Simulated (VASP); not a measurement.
# NbSb (F-43m) in VASP: notebook

Runs on NbSb. Level: PBE. Tasks: single point.

Everything below comes from runs of VASP 6.6.1. Logs are shortened: lines on timing, memory, paths and dates and some standing lists are left out, and cuts for length are marked.

### 1 The cell of the first run

Symmetry: F-43m, No. 216, cubic system. Conventional cell: a = 6.176 Å, b = 6.176 Å, c = 6.176 Å, α = 90.00°, β = 90.00°, γ = 90.00°. Within 3.5 Å of Nb (site symmetry -43m) lie 4 Sb at 2.67 Å. Sb (site symmetry -43m) has 4 Nb at 2.67 Å within 3.5 Å.

### 2 Single point, PBE (29.45 Å³/atom)

INCAR

```
ALGO = Normal
EDIFF = 1E-6
ENCUT = 500
GGA = PE
GGA_COMPAT = False
ISIF = 2
ISMEAR = 0
LASPH = True
LCHARG = True
LELF = True
LREAL = False
LVHAR = True
LWAVE = False
NBANDS = 16
NELM = 120
PREC = Accurate
SIGMA = 0.05
```

KPOINTS

```
k-points
0
Gamma
  10 10 10
```

POSCAR

```
NbSb
1.0
    0.0000000000      3.0882313029      3.0882313029
    3.0882313029      0.0000000000      3.0882313029
    3.0882313029      3.0882313029      0.0000000000
Nb Sb
1 1
Direct
    0.0000000000      0.0000000000      0.0000000000
    0.2500000000      0.2500000000      0.2500000000
```

Potentials or basis: VASP PAW PBE potentials, release 64 (Nb_sv, Sb).

The run is started by

```bash
$ cat potpaw_PBE.64/Nb_sv/POTCAR potpaw_PBE.64/Sb/POTCAR > POTCAR
$ mpirun -np 1 vasp_std > vasp.out
```

OUTCAR:

```text
EDIFF = 1E-6
   ENCUT = 500
   GGA = PE
   ISIF = 2
   ISMEAR = 0
   LASPH = True
   LREAL = False
   NELM = 120
   PREC = Accurate

 ion  position               nearest neighbor table
   1  0.000  0.000  0.000-   2 2.67   2 2.67   2 2.67   2 2.67
   2  0.250  0.250  0.250-   1 2.67   1 2.67   1 2.67   1 2.67

  LATTYP: Found a face centered cubic cell.
 ALAT       =     6.1764626058

  Lattice vectors:

 A1 = (   0.0000000000,   3.0882313029,   3.0882313029)
 A2 = (   3.0882313029,   0.0000000000,   3.0882313029)
 A3 = (   3.0882313029,   3.0882313029,   0.0000000000)

Analysis of symmetry for initial positions (statically):
=====================================================================
 Subroutine PRICEL returns:
 Original cell was already a primitive cell.

 Routine SETGRP: Setting up the symmetry group for a
 face centered cubic supercell.

 Subroutine GETGRP returns: Found 24 space group operations
 (whereof 24 operations were pure point group operations)
 out of a pool of 48 trial point group operations.

The static configuration has the point symmetry T_d .

Analysis of symmetry for dynamics (positions and initial velocities):
=====================================================================
 Subroutine PRICEL returns:
 Original cell was already a primitive cell.

 Routine SETGRP: Setting up the symmetry group for a
 face centered cubic supercell.

 Subroutine GETGRP returns: Found 24 space group operations
 (whereof 24 operations were pure point group operations)
 out of a pool of 48 trial point group operations.

The dynamic configuration has the point symmetry T_d .

 Subroutine INISYM returns: Found 24 space group operations
 (whereof 24 operations are pure point group operations),
 and found     1 'primitive' translations

----------------------------------------------------------------------------------------

                                     Primitive cell

  volume of cell :      58.9060

  direct lattice vectors                    reciprocal lattice vectors
     0.000000000  3.088231303  3.088231303    -0.161904971  0.161904971  0.161904971
     3.088231303  0.000000000  3.088231303     0.161904971 -0.161904971  0.161904971
     3.088231303  3.088231303  0.000000000     0.161904971  0.161904971 -0.161904971

  length of vectors
     4.367418592  4.367418592  4.367418592     0.280427636  0.280427636  0.280427636

  position of ions in fractional coordinates (direct lattice)
     0.000000000  0.000000000  0.000000000
     0.250000000  0.250000000  0.250000000

  ion indices of the primitive-cell ions
   primitive index   ion index
                 1           1
                 2           2

----------------------------------------------------------------------------------------

 KPOINTS: k-points

Automatic generation of k-mesh.
 Grid dimensions read from file:
 generate k-points for:   10   10   10

 Generating k-lattice:

  Cartesian coordinates                     Fractional coordinates (reciprocal lattice)
    -0.016190497  0.016190497  0.016190497     0.100000000  0.000000000  0.000000000
     0.016190497 -0.016190497  0.016190497     0.000000000  0.100000000  0.000000000
     0.016190497  0.016190497 -0.016190497     0.000000000  0.000000000  0.100000000

  Length of vectors
     0.028042764  0.028042764  0.028042764

  Shift w.r.t. Gamma in fractional coordinates (k-lattice)
     0.000000000  0.000000000  0.000000000

 Subroutine IBZKPT returns following result:
 ===========================================

 Found     47 irreducible k-points:

 Following reciprocal coordinates:
            Coordinates               Weight
  0.000000  0.000000  0.000000      1.000000
  0.100000  0.000000  0.000000      8.000000
  0.200000  0.000000  0.000000      8.000000
  0.300000  0.000000  0.000000      8.000000
  0.400000  0.000000  0.000000      8.000000
  0.500000  0.000000  0.000000      4.000000
[... 16 lines left out ...]
  0.300000  0.300000  0.000000      6.000000
  0.400000  0.300000  0.000000     24.000000
 [... further k-points ...]
   k-points           NKPTS =     47   k-points in BZ     NKDIM =     47   number of bands    NBANDS=     16
   number of dos      NEDOS =    301   number of ions     NIONS =      2
   total plane-waves  NPLWV =  32768
   dimension x,y,z NGX =    32 NGY =   32 NGZ =   32
   dimension x,y,z NGXF=    64 NGYF=   64 NGZF=   64
   ions per type =               1   1
   NGX,Y,Z   is equivalent  to a cutoff of  12.18, 12.18, 12.18 a.u.
   NGXF,Y,Z  is equivalent  to a cutoff of  24.36, 24.36, 24.36 a.u.
 SYSTEM =  unknown system
   PREC   = accura    normal or accurate (medium, high low for compatibility)
   ISTART =      0    job   : 0-new  1-cont  2-samecut
   ICHARG =      2    charge: 1-file 2-atom 10-const
   ISPIN  =      1    spin polarized calculation?
   LNONCOLLINEAR =      F non collinear calculations
   LSORBIT =      F    spin-orbit coupling
   LASPH  =      T    aspherical Exc in radial PAW
   ENCUT  =  500.0 eV  36.75 Ry    6.06 a.u.   7.96  7.96  7.96*2*pi/ulx,y,z
   NELM   =    120;   NELMIN=  2; NELMDL= -5     # of ELM steps
   EDIFF  = 0.1E-05   stopping-criterion for ELM
   LREAL  =      F    real-space projection
   EDIFFG = 0.1E-04   stopping-criterion for IOM
   NSW    =      0    number of steps for IOM
   IBRION =     -1    ionic relax: 0-MD 1-quasi-New 2-CG
   NFREE  =      0    steps in history (QN), initial steepest desc. (CG)
   ISIF   =      2    stress and relaxation
   ISYM   =      2    0-nonsym 1-usesym 2-fastsym
   POTIM  = 0.5000    time-step for ionic-motion
   TEBEG  =    0.0;   TEEND  =   0.0 temperature during run
   PSTRESS=    0.0 pullay stress
   NELECT =      18.0000    total number of electrons
   NUPDOWN=      -1.0000    fix difference up-down
   EMIN   =  10.00;   EMAX   =-10.00  energy-range for DOS
   EFERMI =   0.00;   METHOD = LEGACY
   ISMEAR =     0;   SIGMA  =   0.05  broadening in eV -4-tet -1-fermi 0-gaus
   EFERMI_NEDOS =   21; number of points for ismear=-14 and -15
   IALGO  =     38    algorithm
   IMIX   =      4    mixing-type and parameters
     AMIX     =   0.40;   BMIX     =  1.00
     AMIX_MAG =   1.60;   BMIX_MAG =  1.00
  volume/ion in A,a.u.               =      29.45       198.76
  Fermi-wavevector in a.u.,A,eV,Ry     =   1.102671  2.083746 16.543089  1.215883
  Thomas-Fermi vector in A             =   2.239117
   LORBIT       =      0    0 simple, 1 ext, 2 COOP (PROOUT), +10 PAW based schemes
   GGA     = PE    functional components
   LHFCALC =     F    Hartree Fock is set to
   AEXX    =    0.0000 exact exchange contribution
   IVDW    =     0    specifies the selected vdW correction
   LEPSILON=     F    determine dielectric tensor
   LRPA    =     F    only Hartree local field effects (RPA)
 non-spin polarized calculation
 Gauss-broadening in eV      SIGMA  =   0.05
  energy-cutoff  :      500.00
  volume of cell :       58.91
 maximum number of plane-waves:      1524
   NGX = 15   NGY = 15   NGZ = 15

 number of electron      18.0000002 magnetization

 Free energy of the ion-electron system (eV)
  ---------------------------------------------------
  ext. energy  EPLUGINS =         0.00000000
  ---------------------------------------------------
  free energy    TOTEN  =       -12.49491850 eV

  energy without entropy =      -12.49107755  energy(sigma->0) =      -12.49299802

 E-fermi :   6.4058     XC(G=0):  -9.5898

 val. band max:        6.3861143435   @ k =   0.3000   0.0000   0.0000
 cond. band min:       6.4127130424   @ k =  -0.3000   0.3000   0.1000
 fundamental gap:      0.0265986989
 Fermi energy:         6.4057562365

 k-point     1 :       0.0000    0.0000    0.0000
  band No.  band energies     occupation
      1     -48.9441      2.00000
      2     -25.0346      2.00000
      3     -25.0346      2.00000
      4     -25.0346      2.00000
      5      -3.8589      2.00000
      6       3.6093      2.00000
[... 8 lines left out ...]
     15      13.2328      0.00000
     16      13.2328      0.00000

 k-point     2 :       0.1000    0.0000    0.0000
  band No.  band energies     occupation
      1     -48.9439      2.00000
      2     -25.0383      2.00000
      3     -25.0352      2.00000
      4     -25.0352      2.00000
      5      -3.7783      2.00000
      6       3.4695      2.00000
[... 8 lines left out ...]
     15      13.1608      0.00000
     16      13.3755      0.00000

 k-point     3 :       0.2000    0.0000    0.0000
  band No.  band energies     occupation
      1     -48.9433      2.00000
      2     -25.0481      2.00000
      3     -25.0367      2.00000
      4     -25.0367      2.00000
      5      -3.5574      2.00000
      6       3.1562      2.00000
[... 8 lines left out ...]
     15      13.0396      0.00000
     16      13.7728      0.00000

 k-point     4 :       0.3000    0.0000    0.0000
  band No.  band energies     occupation
      1     -48.9427      2.00000
      2     -25.0601      2.00000
      3     -25.0386      2.00000
      4     -25.0386      2.00000
      5      -3.2616      2.00000
      6       2.8484      2.00000
[... 8 lines left out ...]
     15      13.5234      0.00000
     16      14.2345      0.00000

 k-point     5 :       0.4000    0.0000    0.0000
  band No.  band energies     occupation
      1     -48.9422      2.00000
      2     -25.0698      2.00000
      3     -25.0401      2.00000
      4     -25.0401      2.00000
      5      -2.9999      2.00000
      6       2.6526      2.00000
[... 8 lines left out ...]
     15      14.4922      0.00000
     16      14.5443      0.00000

 k-point     6 :       0.5000    0.0000    0.0000
  band No.  band energies     occupation
      1     -48.9420      2.00000
      2     -25.0735      2.00000
      3     -25.0407      2.00000
      4     -25.0407      2.00000
      5      -2.8937      2.00000
      6       2.5905      2.00000
[... 8 lines left out ...]
     15      14.6436      0.00000
     16      14.6436      0.00000
[... 267 lines left out ...]
 k-point    21 :      -0.3000    0.2000    0.0000
  band No.  band energies     occupation
      1     -48.9420      2.00000
      2     -25.0662      2.00000
      3     -25.0480      2.00000
      4     -25.0407      2.00000
      5      -2.9112      2.00000
      6       2.8985      2.00000
[... 8 lines left out ...]
     15      13.4117      0.00000
     16      14.7017      0.00000

 k-point    22 :      -0.2000    0.2000    0.0000
  band No.  band energies     occupation
      1     -48.9425      2.00000
      2     -25.0594      2.00000
      3     -25.0447      2.00000
      4     -25.0386      2.00000
      5      -3.1593      2.00000
      6       2.9106      2.00000
[... 8 lines left out ...]
     15      12.7046      0.00000
     16      14.3399      0.00000

 k-point    23 :       0.3000    0.3000    0.0000
  band No.  band energies     occupation
      1     -48.9422      2.00000
      2     -25.0605      2.00000
      3     -25.0439      2.00000
      4     -25.0439      2.00000
      5      -3.0547      2.00000
      6       2.5748      2.00000
[... 8 lines left out ...]
     15      12.8574      0.00000
     16      15.7364      0.00000

 k-point    24 :       0.4000    0.3000    0.0000
  band No.  band energies     occupation
      1     -48.9418      2.00000
      2     -25.0663      2.00000
      3     -25.0465      2.00000
      4     -25.0456      2.00000
      5      -2.8445      2.00000
      6       2.4709      2.00000
[... 8 lines left out ...]
     15      13.0281      0.00000
     16      15.6790      0.00000

 [... further k-points ...]
[... 5 lines left out ...]
  --------------------------------------------------------------------------------------
  -------------------------------------------------------------------------------------
  Total        1.5218941      1.5218941      1.5218941      0.0000000     -0.0000000      0.0000000
  in kB       41.3938240     41.3938240     41.3938240      0.0000000     -0.0000000      0.0000000
  external PRESSURE =      41.3938240 kB  Pullay stress =       0.0000000 kB

 VOLUME and BASIS-vectors are now :
 -----------------------------------------------------------------------------
  energy-cutoff  :      500.00
  volume of cell :       58.91
      direct lattice vectors                 reciprocal lattice vectors
     0.000000000  3.088231303  3.088231303    -0.161904971  0.161904971  0.161904971
     3.088231303  0.000000000  3.088231303     0.161904971 -0.161904971  0.161904971
     3.088231303  3.088231303  0.000000000     0.161904971  0.161904971 -0.161904971

 POSITION                                       TOTAL-FORCE (eV/Angst)
 -----------------------------------------------------------------------------------
      0.00000      0.00000      0.00000        -0.000000     -0.000000     -0.000000
      1.54412      1.54412      1.54412         0.000000      0.000000      0.000000
 -----------------------------------------------------------------------------------
    total drift:                                0.000000      0.000000      0.000000

  FREE ENERGIE OF THE ION-ELECTRON SYSTEM (eV)
  ---------------------------------------------------
  free  energy   TOTEN  =       -12.4949184995 eV

  energy  without entropy=      -12.4910775451  energy(sigma->0) =      -12.49299802
```

Wall time 23 s (1 thread of Intel Xeon 8481C, shared host); peak memory 0.2 GiB.

What came out:

```
Free energy            : -12.4949 eV
Pressure               : 4.1 GPa
Band gap on the k mesh : zero (bands 9 and 10 overlap by 0.35 eV)
```

Caveat: the cell stands under pressure; spin-orbit coupling is left out, which moves the levels of the heavy elements.

### 3 Single point, PBE (27.04 Å³/atom)

This run uses another cell than the first one, of 27.04 Å³/atom.

INCAR

```
SYSTEM = NbSb
PREC = Accurate
ENCUT = 500
EDIFF = 1E-6
ISMEAR = 0
SIGMA = 0.05
LREAL = .False.
LASPH = .True.
NELM = 120
ALGO = Normal
ISIF = 2
LWAVE = .False.
LCHARG = .False.
GGA = PE
NBANDS = 16
GGA_COMPAT = .False.
```

KPOINTS

```
Automatic mesh
0
Gamma
  10 10 10
  0 0 0
```

POSCAR

```
NbSb
1.0
    0.0000000000      3.0016607102      3.0016607102
    3.0016607102      0.0000000000      3.0016607102
    3.0016607102      3.0016607102      0.0000000000
Nb Sb
1 1
Direct
    0.0000000000      0.0000000000      0.0000000000
    0.2500000000      0.2500000000      0.2500000000
```

Potentials or basis: VASP PAW PBE potentials, release 64 (Nb_sv, Sb).

The run is started by

```bash
$ cat potpaw_PBE.64/Nb_sv/POTCAR potpaw_PBE.64/Sb/POTCAR > POTCAR
$ mpirun -np 1 vasp_std > vasp.out
```

Wall time 29 s (1 thread of Intel Xeon 8481C, shared host); peak memory 0.2 GiB.

The run converged. Its results:

- Free energy: -12.2486 eV
- Pressure: 12.7 GPa
- Band gap on the k mesh: zero (bands 9 and 10 overlap by 0.41 eV)

Levels at points of the mesh, in eV from the Fermi level:
```
           k point  band 7  band 8  band 9  band 10  band 11  band 12
(0.00, 0.00, 0.00)   -3.00   -3.00    0.00     0.00     3.43     5.87
(0.50, 0.00, 0.00)   -2.63   -2.63    0.27     0.27     0.51     3.39
(0.50, 0.50, 0.00)   -1.68   -1.68   -0.99     0.49     0.72     1.19
```

Caveat: the cell stands under pressure; spin-orbit coupling is left out, which moves the levels of the heavy elements.

### 4 Single point, PBE (30.29 Å³/atom)

This run uses another cell than the first one, of 30.29 Å³/atom.

INCAR

```
SYSTEM = NbSb
PREC = Accurate
ENCUT = 500
EDIFF = 1E-6
ISMEAR = 0
SIGMA = 0.05
LREAL = .FALSE.
LASPH = .TRUE.
NELM = 120
ALGO = Normal
ISIF = 2
LWAVE = .FALSE.
LCHARG = .FALSE.
GGA = PE
NBANDS = 16
GGA_COMPAT = .FALSE.
```

KPOINTS

```
Automatic mesh
0
G
  10 10 10
  0 0 0
```

POSCAR

```
NbSb
1.0
    0.0000000000      3.1172211067      3.1172211067
    3.1172211067      0.0000000000      3.1172211067
    3.1172211067      3.1172211067      0.0000000000
Nb Sb
1 1
Direct
    0.0000000000      0.0000000000      0.0000000000
    0.2500000000      0.2500000000      0.2500000000
```

The run is started by

```bash
$ cat potpaw_PBE.64/Nb_sv/POTCAR potpaw_PBE.64/Sb/POTCAR > POTCAR
$ mpirun -np 1 vasp_std > vasp.out
```

It took 24 s on 1 thread of Intel Xeon 8481C, shared host; peak memory 0.2 GiB.

The run converged. Its results:

```
Free energy            : -12.5266 eV
Pressure               : 1.9 GPa
Band gap on the k mesh : zero (bands 9 and 10 overlap by 0.33 eV)
```

Levels at points of the mesh, in eV from the Fermi level:
```tsv
k point	band 6	band 7	band 8	band 9	band 10	band 11	band 12	band 13
(0.00, 0.00, 0.00)	-2.73	-2.73	-2.73	0.01	0.01	2.95	5.25	5.25
(0.50, 0.00, 0.00)	-3.74	-2.41	-2.41	0.24	0.24	0.40	2.98	2.98
(0.50, 0.50, 0.00)	-4.09	-1.67	-1.67	-0.77	0.45	0.51	1.07	1.07
```

Caveat: spin-orbit coupling is left out, which moves the levels of the heavy elements.

### 5 Overview

| cell | gap on the mesh (eV) | pressure (GPa) |
| --- | --- | --- |
| a = 4.367 Å, angles 60.0°, 2 atoms | none | 4.1 |
| a = 4.245 Å, angles 60.0°, 2 atoms | none | 12.7 |
| a = 4.408 Å, angles 60.0°, 2 atoms | none | 1.9 |

Alike in all rows: task single point; level PBE; potentials or basis VASP PAW PBE potentials, release 64 (Nb_sv, Sb); no spin polarisation; k mesh 10 × 10 × 10; cutoff (eV) 500; smearing gaussian 0.05 eV.

Caveats: spin-orbit coupling is left out, which moves the levels of the heavy elements; the cell stands under pressure (at least some runs).

Total energies depend on the potentials used, so only differences within one code and one set of settings carry meaning.

The gap in the log of VASP goes by the Fermi energy; the results here count the filled bands.